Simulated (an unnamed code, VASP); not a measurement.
## YN: VASP beside the unnamed code

```xyz
2
Lattice="0.0000 2.4385 2.4385 2.4385 0.0000 2.4385 2.4385 2.4385 0.0000" Properties=species:S:1:pos:R:3 pbc="T T T"
Y     0.0000    0.0000    0.0000
N     2.4385    2.4385    2.4385
```

Alike in both runs: task single point; functional PBE; k mesh 9 × 9 × 9; occupations gaussian, width 0.03 eV; no spin polarisation.

```csv
,VASP,unnamed code
version,VASP 6.6.1,unnamed code
potentials or method,"VASP PAW PBE potentials, release 64 (Y_sv, N)",unnamed-code PAW
plane-wave cutoff (eV),600,420
valence electrons in the cell,16,16
```

|  | VASP | unnamed code | unnamed code less VASP |
| --- | --- | --- | --- |
| gap on the k mesh at the Fermi level (eV) | 0.23 | 0.24 | +0.003 |
| least direct gap on the mesh (eV) | 0.64 | 0.64 | +0.004 |
| pressure (GPa) | 2.7 | 3.0 | +0.26 |

Noted on the unnamed code's run: odd divisions of the mesh miss points on the zone boundary, where band edges often lie, so the gap on the mesh can be too wide.

Cost of the runs:

|  | VASP | unnamed code |
| --- | --- | --- |
| wall time | not given | 0.49 s |
| run on | 1 core | 2 threads |
| processor | AMD EPYC 7R13 (Zen 3) | Arm Neoverse V2 |
| launch command | `mpirun -np 1 vasp_std > vasp.out` | `dft run input.yaml --threads 2 --pin off --max-ram 5632MiB --backend cpu --events-out ev --progress --plain --runs-dir out` |

Each time is that of a single run on a host shared with other jobs, which can slow it. A run may also have computed things that aren't shown. The unnamed code was a development build. These times show the scale of the cost.
